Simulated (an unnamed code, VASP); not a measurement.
## Two plane-wave programs on Li3Os

```
CELL_PARAMETERS angstrom
5.25303 0.00000 0.00000
-2.62652 4.54926 0.00000
0.00000 0.00000 4.21637
ATOMIC_POSITIONS crystal
Li 0.83300 0.66600 0.25000
Li 0.16700 0.83300 0.75000
Li 0.33400 0.16700 0.25000
Li 0.16700 0.33400 0.75000
Li 0.83300 0.16700 0.25000
Li 0.66600 0.83300 0.75000
Os 0.33333 0.66667 0.25000
Os 0.66667 0.33333 0.75000
```

Alike in both runs: task relaxation of cell and atoms; functional PBE; k mesh 12 × 12 × 10; occupations gaussian, width 0.1 eV; no spin polarisation.

|  | VASP | unnamed code |
| --- | --- | --- |
| version | VASP 6.6.1 | unnamed code |
| potentials or method | VASP PAW PBE potentials, release 64 (Li_sv, Os) | scalar-relativistic, plane waves, PAW |
| plane-wave cutoff (eV) | 600 | 420 |
| valence electrons in the cell | 34 | 50 |

|  | VASP | unnamed code | unnamed code less VASP |
| --- | --- | --- | --- |
| gap on the k mesh at the Fermi level, each at its own relaxed structure (eV) | none | none | - |
| relaxed volume (Å³/atom) | 13.27 | 13.31 | +0.041 |
| relaxed length of the cell vector where the two differ most in proportion (Å) | 5.228 | 5.233 | +0.0056 |

A gap of «none» marks a metal or a gap that the smearing closes. VASP's potentials hold 34 valence electrons a cell and the unnamed code's 50, so a difference there can come from the potentials and not from the codes.

Spin-orbit coupling is off throughout. Noted on VASP's run: the cutoff is under 1.25 times that of the potentials, so the pressure is a little rough.

Run times:

|  | VASP | unnamed code |
| --- | --- | --- |
| wall time | not given | 81 s |
| run on | 1 core | 1 thread |
| processor | AMD EPYC 9R45 (Zen 5) | Arm Neoverse V2 |
| launch command | `mpirun -np 1 vasp_std > vasp.out` | `dft run input.yaml --threads 1 --pin off --max-ram 2560MiB --backend cpu --events-out ev --progress --plain --runs-dir out` |

Each time is that of a single run on a shared host, so it is rough. The unnamed code's time covers its whole relaxation, of 4 steps. The unnamed code was a development build. These times show the scale of the cost.
